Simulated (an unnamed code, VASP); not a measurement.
**One calculation of MoSe, two programs**

```
Mo Se
1.0
     0.00000    3.03783    3.03783
     3.03783    0.00000    3.03783
     3.03783    3.03783    0.00000
Mo Se
1 1
Cartesian
  0.0000 0.0000 0.0000
  1.5189 1.5189 1.5189
```

Alike in both runs: task single point; functional PBE; k mesh 12 × 12 × 12; occupations gaussian, width 0.1 eV; no spin polarisation; Hubbard terms Mo d U = 4.38 eV.

|  | VASP | unnamed code |
| --- | --- | --- |
| version | VASP 6.6.1 | unnamed code |
| potentials or method | VASP PAW PBE potentials, release 64 (Mo_sv, Se) | scalar-relativistic, plane waves, PAW |
| plane-wave cutoff (eV) | 520 | 420 |
| valence electrons in the cell | 20 | 30 |

|  | VASP | unnamed code | unnamed code less VASP |
| --- | --- | --- | --- |
| gap on the k mesh at the Fermi level (eV) | 0.26 | 1.17 | +0.908 |
| least direct gap on the mesh (eV) | 0.26 | 1.20 | +0.935 |
| pressure (GPa) | -2.5 | -2.0 | +0.57 |

The programs project onto different local orbitals, so the same U acts differently, and such runs can settle in different states. VASP's potentials hold 20 valence electrons a cell and the unnamed code's 30, so a difference there can come from the potentials and not from the codes.

Cost of the runs:

- unnamed code: 7.4 s of wall time on 1 thread of an Intel Xeon Platinum 8375C (Ice Lake), started by `dft run input.yaml --threads 1 --pin off --max-ram 2560MiB --backend cpu --events-out ev --progress --plain --runs-dir out`.

Each run was timed once on a shared host, so it is rough. A time includes anything else that the run computed. The unnamed code was a development build. These times show the scale of the cost.
